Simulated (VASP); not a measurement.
Set up this calculation in VASP 6.6.1, as the native input.

```yaml
Task: single point
Functional: PBEsol
Potentials_or_basis: VASP PAW PBE potentials, release 64 (W_sv, C)
Cutoff: 600 eV
k_mesh: 11 × 11 × 10
Occupations: fermi-dirac, width 0.1 eV
Spin: no spin polarisation
Dipole_correction: no
Further_INCAR_settings: ALGO = Normal; EDIFF = 1e-06; NBANDS = 16
```

The structure of WC lies in POSCAR:

```
WC
1.0
    2.9352790994      0.0000000000      0.0000000000
   -1.4676395497      2.5420234031      0.0000000000
    0.0000000000      0.0000000000      2.8646869751
W C
1 1
Direct
    0.0000000000      0.0000000000      0.0000000000
    0.6666666667      0.3333333333      0.5000000000
```

The input as run:

INCAR

```
PREC = Accurate
ENCUT = 600
EDIFF = 1E-6
ISMEAR = -1
SIGMA = 0.1
LREAL = F
LASPH = T
NELM = 120
ALGO = Normal
ISIF = 2
LWAVE = F
LCHARG = F
GGA = PS
NBANDS = 16
GGA_COMPAT = F
```

KPOINTS

```
Automatic mesh
0
Gamma
  11 11 10
```

Potentials or basis: VASP PAW PBE potentials, release 64 (W_sv, C).

Command:

```sh
$ cat potpaw_PBE.64/W_sv/POTCAR potpaw_PBE.64/C/POTCAR > POTCAR
$ mpirun -np 1 vasp_std > vasp.out
```

Results of the run:

* Pressure: -13.5 GPa
* Band gap on the k mesh: zero (bands 9 and 10 overlap by 1.22 eV)

Caveat: the cell stands under tension; the PAW data sets were made with another functional, which shifts forces and pressure a little; spin-orbit coupling is left out, which moves the levels of the heavy elements.

Wall time 17 s on 1 thread of Intel Xeon 8481C (shared host), peak memory 0.17 GiB.
